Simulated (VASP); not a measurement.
Crystal: Ge.

```
CELL_PARAMETERS angstrom
0.00000 2.88598 2.88598
2.88598 0.00000 2.88598
2.88598 2.88598 0.00000
ATOMIC_POSITIONS crystal
Ge 0.50000 0.50000 0.50000
Ge 0.75000 0.75000 0.75000
```

Base run:

| Item | Value |
| --- | --- |
| Program | VASP 6.6.1 |
| Functional | PBE |
| Potentials or basis | VASP PAW PBE potentials, release 64 (Ge_d) |
| Cutoff | 500 eV |
| k mesh | 10 × 10 × 10 |
| Occupations | fermi-dirac, width 0.01 eV |
| Spin | no spin polarisation |

Its results: band gap on the k mesh zero (filled and empty bands touch); pressure -0.5 GPa.

Problem. The run is repeated on the same cell with these changes: occupations from fermi-dirac, width 0.01 eV to fermi-dirac, width 0.6 eV. What comes out?

Solution. Band gap on the k mesh zero (filled and empty bands touch); pressure 1.3 GPa.

Caveats: semilocal functionals underestimate gaps, and a narrow one can read as zero; so wide a smearing shifts energies and pressures (at least some runs).

Of two timed runs behind this (PBE single point; inputs of 2 atoms), the shorter needed 38 s of wall time and the longer 52 s, on one MPI rank of Intel Xeon 8481C. Launch command: `mpirun -np 1 vasp_std > vasp.out`. The hosts were shared, so the times are rough.
